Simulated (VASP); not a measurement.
Runs of VASP 6.6.1 on Nb. The structure is that of space group Fm-3m (No. 225), or close to it. The cells are those of the table. 

```csv
cell,gap on the mesh (eV),pressure (GPa)
"a = 2.961 Å, angles 61.3°, 1 atom",none,(a)
"a = 3.006, b = 3.006, c = 3.021 Å, angles 59.8, 59.8, 60.3°, 1 atom",none,-10.4
"a = 3.036, b = 3.036, c = 3.081 Å, angles 59.5, 59.5, 61.0°, 1 atom",none,-15.5
"a = 3.021 Å, angles 58.7°, 1 atom",none,-7.5
```

Alike in all rows: task electric field gradients; level PBEsol; potentials or basis VASP PAW PBE potentials, release 64 (Nb_sv); no spin polarisation; k mesh 13 × 13 × 13; cutoff (eV) 400; smearing fermi-dirac 0.08 eV.

Task: Fill in the values left out.

Result: (a) -7.6.

Caveats: the PAW data sets were made with another functional, which shifts forces and pressure a little; the cell stands under tension (at least some runs); the stress differs along the axes, from -20 to -13 GPa (at least some runs).

A k mesh can miss the band edges, and the runs leave out spin-orbit coupling on Nb.

A gap of «none» marks levels without a gap at the run's occupations.

Run times: 4 timed runs behind this took 13 to 32 s of wall time each, on one MPI rank of Intel Xeon (Emerald Rapids) or Intel Xeon 8481C. Launch command: `mpirun -np 1 vasp_std > vasp.out`. The hosts were shared, so the times are rough.
